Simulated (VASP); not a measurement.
# PrSi2C2 (P1) in VASP: single point with PBE

Aim: the single point of PrSi2C2 with PBE.

Everything below comes from runs of VASP 6.6.1. Logs are shortened: lines on timing, memory, paths and dates and some standing lists are left out, and cuts for length are marked.

**1. The cell of the first run**

The typed cell holds 5 atoms: a = 3.835 Å, b = 3.841 Å, c = 5.564 Å, α = 70.03°, β = 69.84°, γ = 90.19°.

**2. Single point, PBE**

File POSCAR:

```
PrSi2C2
1.0
   -0.0063430000      3.8348950000     -0.0026990000
    3.8412780000     -0.0063430000      0.0055320000
    1.9104910000      1.9176800000     -4.8608820000
Pr C Si
1 2 2
Direct
    0.0058280000      0.0094890000      0.0015890000
    0.7405650000      0.2364550000      0.5098180000
    0.2705500000      0.7404700000      0.4936840000
    0.3920360000      0.3940930000      0.2418340000
    0.6263240000      0.6210090000      0.7365680000
```

File INCAR.step1:

```
  PREC = Accurate
  ENCUT = 520
  EDIFF = 1E-6
  ISMEAR = -1
  SIGMA = 0.1
  LREAL = F
  LASPH = T
  NELM = 200
  ALGO = Normal
  ISIF = 2
  LWAVE = F
  LCHARG = T
  LMAXMIX = 6
  GGA = PE
  NBANDS = 22
  GGA_COMPAT = F
  NEDOS = 2001
  LORBIT = 11
```

File KPOINTS.step1:

```
Automatic mesh
0
Gamma
  5 5 4
  0.5 0 0.5
```

File INCAR.step2:

```
  PREC = Accurate
  ENCUT = 520
  EDIFF = 1E-6
  ISMEAR = -5
  SIGMA = 0.1
  LREAL = F
  LASPH = T
  NELM = 200
  ALGO = Normal
  ISIF = 2
  LWAVE = F
  LCHARG = F
  LMAXMIX = 6
  GGA = PE
  LORBIT = 11
  NBANDS = 22
  NEDOS = 1001
  ICHARG = 11
  GGA_COMPAT = F
```

File KPOINTS.step2:

```
Automatic mesh
0
Gamma
  8 8 6
```

Potentials or basis: VASP PAW PBE potentials, release 64 (Pr, C, Si).

Command:

```sh
$ cat potpaw_PBE.64/Pr/POTCAR potpaw_PBE.64/C/POTCAR potpaw_PBE.64/Si/POTCAR > POTCAR
$ cp INCAR.step1 INCAR
$ cp KPOINTS.step1 KPOINTS
$ mpirun -np 1 vasp_std > vasp.out
$ cp INCAR.step2 INCAR
$ cp KPOINTS.step2 KPOINTS
$ mpirun -np 1 vasp_std > vasp.out
```

OUTCAR:

```text
PREC = Accurate
   ENCUT = 520
   EDIFF = 1E-6
   ISMEAR = -5
   LREAL = F
   LASPH = T
   NELM = 200
   ISIF = 2
   GGA = PE
   LORBIT = 11
   ICHARG = 11

 ion  position               nearest neighbor table
   1  0.006  0.009  0.002-   5 2.92   4 2.92   4 2.95   4 2.97   4 2.98   5 2.99   5 3.03   5 3.08

   2  0.741  0.236  0.510-   5 2.20   5 2.22   4 2.27   4 2.37
   3  0.271  0.740  0.494-   5 2.18   4 2.19   5 2.33   4 2.37
   4  0.392  0.394  0.242-   3 2.19   2 2.27   3 2.37   2 2.37   5 2.46   1 2.92   1 2.95   1 2.97
                             1 2.98
   5  0.626  0.621  0.737-   3 2.18   2 2.20   2 2.22   3 2.33   4 2.46   1 2.92   1 2.99   1 3.03
                             1 3.08

  LATTYP: Found a triclinic cell.
 ALAT       =     3.8349011955
 B/A-ratio  =     1.4130497682
 C/A-ratio  =     1.4507398272
 COS(alpha) =     0.0000990706
 COS(beta)  =     0.3445641285
 COS(gamma) =     0.7053454317

  Lattice vectors:

 A1 = (   0.0063430000,  -3.8348950000,   0.0026990000)
 A2 = (  -3.8349350000,  -3.8285520000,  -0.0028330000)
 A3 = (   1.9168340000,  -1.9172150000,  -4.8581830000)

Analysis of symmetry for initial positions (statically):
=====================================================================
 Subroutine PRICEL returns:
 Original cell was already a primitive cell.

 Routine SETGRP: Setting up the symmetry group for a
 triclinic supercell.

 Subroutine GETGRP returns: Found  1 space group operations
 (whereof  1 operations were pure point group operations)
 out of a pool of  2 trial point group operations.

The static configuration has the point symmetry C_1 .

Analysis of symmetry for dynamics (positions and initial velocities):
=====================================================================
 Subroutine PRICEL returns:
 Original cell was already a primitive cell.

 Routine SETGRP: Setting up the symmetry group for a
 triclinic supercell.

 Subroutine GETGRP returns: Found  1 space group operations
 (whereof  1 operations were pure point group operations)
 out of a pool of  2 trial point group operations.

The dynamic configuration has the point symmetry C_1 .

 Subroutine INISYM returns: Found  1 space group operations
 (whereof  1 operations are pure point group operations),
 and found     1 'primitive' translations

----------------------------------------------------------------------------------------

                                     Primitive cell

  volume of cell :      71.6256

  direct lattice vectors                    reciprocal lattice vectors
    -0.006343000  3.834895000 -0.002699000     0.000282357  0.260836301  0.103014226
     3.841278000 -0.006343000  0.005532000     0.260183299  0.000502460  0.102459062
     1.910491000  1.917680000 -4.860882000     0.000295949 -0.000144257 -0.205664575

  length of vectors
     3.834901196  3.841287220  5.563779854     0.280441770  0.279630937  0.205664839

  position of ions in fractional coordinates (direct lattice)
     0.005828000  0.009489000  0.001589000
     0.740565000  0.236455000  0.509818000
     0.270550000  0.740470000  0.493684000
     0.392036000  0.394093000  0.241834000
     0.626324000  0.621009000  0.736568000

  ion indices of the primitive-cell ions
   primitive index   ion index
                 1           1
                 2           2
                 3           3
                 4           4
                 5           5

----------------------------------------------------------------------------------------

 KPOINTS: Automatic mesh

Automatic generation of k-mesh.
 Grid dimensions read from file:
 generate k-points for:    8    8    6

 Generating k-lattice:

  Cartesian coordinates                     Fractional coordinates (reciprocal lattice)
     0.000035295  0.032604538  0.012876778     0.125000000  0.000000000 -0.000000000
     0.032522912  0.000062807  0.012807383     0.000000000  0.125000000 -0.000000000
     0.000049325 -0.000024043 -0.034277429     0.000000000 -0.000000000  0.166666667

  Length of vectors
     0.035055221  0.034953867  0.034277473

  Shift w.r.t. Gamma in fractional coordinates (k-lattice)
     0.000000000  0.000000000  0.000000000

 TETIRR: Found   1152 inequivalent tetrahedra from     2304

 Subroutine IBZKPT returns following result:
 ===========================================

 Found    196 irreducible k-points:

 Following reciprocal coordinates:
            Coordinates               Weight
  0.000000  0.000000  0.000000      1.000000
  0.125000 -0.000000  0.000000      2.000000
  0.250000 -0.000000  0.000000      2.000000
  0.375000 -0.000000  0.000000      2.000000
  0.500000 -0.000000  0.000000      1.000000
  0.000000  0.125000  0.000000      2.000000
[... 16 lines left out ...]
  0.125000  0.375000  0.000000      2.000000
  0.250000  0.375000  0.000000      2.000000
 [... further k-points ...]
   k-points           NKPTS =    196   k-points in BZ     NKDIM =    196   number of bands    NBANDS=     22
   number of dos      NEDOS =   1001   number of ions     NIONS =      5
   total plane-waves  NPLWV =  37800
   dimension x,y,z NGX =    30 NGY =   30 NGZ =   42
   dimension x,y,z NGXF=    60 NGYF=   60 NGZF=   84
   ions per type =               1   2   2
   NGX,Y,Z   is equivalent  to a cutoff of  13.01, 12.98, 12.55 a.u.
   NGXF,Y,Z  is equivalent  to a cutoff of  26.01, 25.97, 25.10 a.u.
 SYSTEM =  unknown system
   PREC   = accura    normal or accurate (medium, high low for compatibility)
   ISTART =      0    job   : 0-new  1-cont  2-samecut
   ICHARG =     11    charge: 1-file 2-atom 10-const
   ISPIN  =      1    spin polarized calculation?
   LNONCOLLINEAR =      F non collinear calculations
   LSORBIT =      F    spin-orbit coupling
   LASPH  =      T    aspherical Exc in radial PAW
   ENCUT  =  520.0 eV  38.22 Ry    6.18 a.u.   7.13  7.14 10.34*2*pi/ulx,y,z
   NELM   =    200;   NELMIN=  2; NELMDL=  0     # of ELM steps
   EDIFF  = 0.1E-05   stopping-criterion for ELM
   LREAL  =      F    real-space projection
   EDIFFG = 0.1E-04   stopping-criterion for IOM
   NSW    =      0    number of steps for IOM
   IBRION =     -1    ionic relax: 0-MD 1-quasi-New 2-CG
   NFREE  =      0    steps in history (QN), initial steepest desc. (CG)
   ISIF   =      2    stress and relaxation
   ISYM   =      2    0-nonsym 1-usesym 2-fastsym
   POTIM  = 0.5000    time-step for ionic-motion
   TEBEG  =    0.0;   TEEND  =   0.0 temperature during run
   PSTRESS=    0.0 pullay stress
   NELECT =      29.0000    total number of electrons
   NUPDOWN=      -1.0000    fix difference up-down
   EMIN   =  10.00;   EMAX   =-10.00  energy-range for DOS
   EFERMI =   0.00;   METHOD = LEGACY
   ISMEAR =    -5;   SIGMA  =   0.10  broadening in eV -4-tet -1-fermi 0-gaus
   EFERMI_NEDOS =   21; number of points for ismear=-14 and -15
   IALGO  =     38    algorithm
   IMIX   =      4    mixing-type and parameters
     AMIX     =   0.40;   BMIX     =  1.00
     AMIX_MAG =   1.60;   BMIX_MAG =  1.00
  volume/ion in A,a.u.               =      14.33        96.67
  Fermi-wavevector in a.u.,A,eV,Ry     =   1.211113  2.288672 19.956952  1.466795
  Thomas-Fermi vector in A             =   2.346639
   LORBIT       =     11    0 simple, 1 ext, 2 COOP (PROOUT), +10 PAW based schemes
   GGA     = PE    functional components
   LHFCALC =     F    Hartree Fock is set to
   AEXX    =    0.0000 exact exchange contribution
   IVDW    =     0    specifies the selected vdW correction
   LEPSILON=     F    determine dielectric tensor
   LRPA    =     F    only Hartree local field effects (RPA)
 non-spin polarized calculation
 Fermi weights with tetrahedron method with Bloechl corrections
  energy-cutoff  :      520.00
  volume of cell :       71.63
 maximum number of plane-waves:      1947
 NGX is ok and might be reduce to    30

 number of electron      29.0000000 magnetization

 Free energy of the ion-electron system (eV)
  ---------------------------------------------------
  ext. energy  EPLUGINS =         0.00000000
  ---------------------------------------------------
  free energy    TOTEN  =       -30.18190658 eV

  energy without entropy =      -30.18190658  energy(sigma->0) =      -30.18190658

 E-fermi :   8.4932     XC(G=0): -11.3289

 val. band max:        8.5385697948   @ k =   0.5000   0.5000   0.3333
 cond. band min:       8.4616465423   @ k =  -0.3750   0.1250   0.5000
 fundamental gap:     -0.0769232526
 Fermi energy:         8.4931561101

 k-point     1 :       0.0000    0.0000    0.0000
  band No.  band energies     occupation
      1     -27.2316      2.00000
      2      -9.4655      2.00000
      3      -9.2086      2.00000
      4      -9.2002      2.00000
      5      -5.5451      2.00000
      6       0.3235      2.00000
[... 14 lines left out ...]
     21       9.6921      0.00000
     22      11.0695      0.00000

 k-point     2 :       0.1250   -0.0000    0.0000
  band No.  band energies     occupation
      1     -27.2258      2.00000
      2      -9.4664      2.00000
      3      -9.3267      2.00000
      4      -9.1920      2.00000
      5      -5.3339      2.00000
      6      -0.2131      2.00000
[... 14 lines left out ...]
     21       9.7143      0.00000
     22      10.5388      0.00000
[... 523 lines left out ...]
     21       9.0341      0.00000
     22       9.3148      0.00000

 k-point    24 :       0.2500    0.3750    0.0000
  band No.  band energies     occupation
      1     -27.1798      2.00000
      2      -9.7486      2.00000
      3      -9.4761      2.00000
      4      -9.3770      2.00000
      5      -3.5333      2.00000
      6      -1.9545      2.00000
[... 14 lines left out ...]
     21       9.4343      0.00000
     22       9.7562      0.00000

 [... further k-points ...]

------------------------ aborting loop because EDIFF is reached ----------------------------------------

  FORCE on cell =-STRESS in cart. coord.  units (eV):
  Direction    XX          YY          ZZ          XY          YZ          ZX
  --------------------------------------------------------------------------------------
  -------------------------------------------------------------------------------------
  Total       -9.2933104     -9.2673922    -19.5950022      0.1531912      0.5026747      0.5048479
  in kB     -207.8798939   -207.3001373   -438.3160371      3.4266975     11.2442126     11.2928253
  external PRESSURE =    -284.4986894 kB  Pullay stress =       0.0000000 kB

 VOLUME and BASIS-vectors are now :
 -----------------------------------------------------------------------------
  energy-cutoff  :      520.00
  volume of cell :       71.63
      direct lattice vectors                 reciprocal lattice vectors
    -0.006343000  3.834895000 -0.002699000     0.000282357  0.260836301  0.103014226
     3.841278000 -0.006343000  0.005532000     0.260183299  0.000502460  0.102459062
     1.910491000  1.917680000 -4.860882000     0.000295949 -0.000144257 -0.205664575

 POSITION                                       TOTAL-FORCE (eV/Angst)
 -----------------------------------------------------------------------------------
      0.03945      0.02534     -0.00769         0.018142     -0.052605     -0.075102
      1.87759      3.81616     -2.47886        -0.051346      0.034295     -0.176114
      3.78581      1.97956     -2.39637        -0.093800     -0.086304      0.064755
      1.97336      1.96468     -1.17440        -0.188292     -0.065886     -2.529488
      3.78870      3.81045     -3.57863         0.315295      0.170501      2.715949
 -----------------------------------------------------------------------------------
    total drift:                                0.007855      0.003787     -0.009102

  FREE ENERGIE OF THE ION-ELECTRON SYSTEM (eV)
  ---------------------------------------------------
  free  energy   TOTEN  =       -30.1819065759 eV

  energy  without entropy=      -30.1819065759  energy(sigma->0) =      -30.18190658

 total charge

# of ion       s       p       d       f       tot
--------------------------------------------------
    1        1.950   5.324   0.633   1.991   9.898
    2        0.947   1.229   0.000   0.000   2.176
    3        0.946   1.232   0.000   0.000   2.178
    4        0.771   0.782   0.000   0.000   1.553
    5        0.754   0.785   0.000   0.000   1.539
--------------------------------------------------
tot          5.367   9.352   0.633   1.991  17.343
```

Run time: 9.4 min. Hardware: 1 thread of Intel Xeon 8481C, shared host; peak memory 0.46 GiB.

Results:

```yaml
Valence_electrons_inside_the_program's_atomic_spheres: Pr 9.90; C 2.18; Si 1.55, 1.54
```

Caveat: spin-orbit coupling is left out, which moves the levels of the heavy elements; an odd number of electrons without spin polarisation forces a metal; a magnetic or distorted state may lie lower; semilocal functionals describe open f shells poorly, which spoils levels, moments and volumes. Spin polarisation is off, so any magnetic state and its effect on volume and gap are missing.
